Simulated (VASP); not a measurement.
A run of VASP 6.6.1 is set up as follows.

File INCAR:

```
ALGO = Normal
EDIFF = 1E-6
ENCUT = 750
GGA = PE
GGA_COMPAT = False
ISIF = 2
ISMEAR = 0
LASPH = True
LCHARG = False
LREAL = False
LWAVE = False
NBANDS = 18
NELM = 120
PREC = Accurate
SIGMA = 0.15
```

KPOINTS

```
k-points
0
Gamma
  4 4 4
```

Contents of POSCAR:

```
LiGeN
1.0
    3.0985037897      0.0000000000      0.0000000000
    0.0000000000      3.0985037897      0.0000000000
    0.0000000000      0.0000000000      3.9827565882
Li Ge N
1 1 1
Direct
    0.5000000000      0.5000000000      0.5000000000
    0.0000000000      0.0000000000      0.0000000000
    0.5000000000      0.5000000000      0.0000000000
```

Potentials or basis: VASP PAW PBE potentials, release 64 (Li_sv, Ge_d, N).

Command:

```bash
$ cat potpaw_PBE.64/Li_sv/POTCAR potpaw_PBE.64/Ge_d/POTCAR potpaw_PBE.64/N/POTCAR > POTCAR
$ mpirun -np 1 vasp_std > vasp.out
```

(1) Predict the band gap on the k mesh.

(2) What does it give for the pressure?

Results:

(1) zero (bands 11 and 12 overlap by 2.77 eV).

(2) -0.1 GPa.

Caveat: the k points lie up to 0.51 Å⁻¹ apart, too coarse for converged energies and pressures of a metal.

Cost: the PBE single point behind this (3 atoms in its input) needed 11 s (wall time) on one MPI rank of Intel Xeon 8481C. The host was shared with other jobs, which can slow a run.
